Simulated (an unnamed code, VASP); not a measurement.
# One calculation of H6Pb, two programs

The input INCAR:

```
SYSTEM = H6Pb
ALGO = Normal ; EDIFF = 1E-7
EDIFFG = -0.04 ; ENCUT = 600
GGA = PE ; IBRION = 2
ISIF = 3 ; ISMEAR = 0
LASPH = .TRUE. ; LCHARG = .FALSE.
LREAL = .FALSE. ; LWAVE = .FALSE.
NELM = 100 ; NSW = 90
PREC = Accurate ; SIGMA = 0.1
```

File KPOINTS:

```
k-points
0
G
  4 4 4
  0 0 0
```

POSCAR

```
H6Pb
1.0
    0.0000000000      3.4363751200      3.4363751200
    3.4363751200      0.0000000000      3.4363751200
    3.4363751200      3.4363751200      0.0000000000
H Pb
6 1
Direct
    0.5000000000      0.5000000000      0.0000000000
    0.5000000000      0.0000000000      0.5000000000
    0.0000000000      0.0000000000      0.5000000000
    0.0000000000      0.5000000000      0.0000000000
    0.0000000000      0.5000000000      0.5000000000
    0.5000000000      0.0000000000      0.0000000000
    0.0000000000      0.0000000000      0.0000000000
```

Input for the unnamed code:

```yaml
crystal:
  lattice:
    - [0.0, 3.43637512, 3.43637512]
    - [3.43637512, 0.0, 3.43637512]
    - [3.43637512, 3.43637512, 0.0]
  atoms:
    - { symbol: H, position: [0.5, 0.5, 0.0] }
    - { symbol: H, position: [0.5, 0.0, 0.5] }
    - { symbol: H, position: [0.0, 0.0, 0.5] }
    - { symbol: H, position: [0.0, 0.5, 0.0] }
    - { symbol: H, position: [0.0, 0.5, 0.5] }
    - { symbol: H, position: [0.5, 0.0, 0.0] }
    - { symbol: Pb, position: [0.0, 0.0, 0.0] }
basis:
  ecutwfc: 420
kpoints:
  mp_grid: { grid: [4, 4, 4] }
hamiltonian:
  xc: pbe
scf:
  occupations: { method: gaussian, width: 0.1 }
  lower_state_search: "off"
output:
  forces: true
  stress: true
  eigenvalues: true
relax:
  adjacent_minimum: "off"
  f_tol: 0.04
  max_steps: 70
  cell: { stress_tol: 0.4 }
```

Change from the starting cell: species swapped into the Zn6Mo type (Fm-3m, No. 225).

Alike in both runs: task relaxation of cell and atoms; functional PBE; k mesh 4 × 4 × 4; occupations gaussian, width 0.1 eV; no spin polarisation.

|  | VASP | unnamed code |
| --- | --- | --- |
| version | VASP 6.6.1 | unnamed code |
| potentials or method | VASP PAW PBE potentials, release 64 (H, Pb_d), cutoff 600 eV | scalar-relativistic, plane waves, PAW |
| valence electrons in the cell | 20 | 20 |

```tsv
	VASP	unnamed code	unnamed code less VASP
gap on the k mesh at the Fermi level, each at its own relaxed structure (eV)	none	none	-
relaxed volume (Å³/atom)	8.56	8.52	-0.037
relaxed length of the cell vector where the two differ most in proportion (Å)	4.392	4.386	-0.0064
```

A gap of «none» marks a metal or a gap that the smearing closes.

The k mesh is coarse, so the values compare programs but aren't converged. Spin-orbit coupling is off throughout. Noted on VASP's run: the volume moved by over 15 %.

How long it took:

- unnamed code: 5.1 s of wall time on 1 thread of an Intel Xeon Platinum 8259CL (Skylake/Cascade Lake), started by `dft run input.yaml --threads 1 --pin off --max-ram 2048MiB --backend cpu --events-out ev --progress --plain --runs-dir out`.

Each time is that of a single run on a shared host, so it is rough. The unnamed code's time covers its whole relaxation, of 4 steps. The unnamed code was a development build.
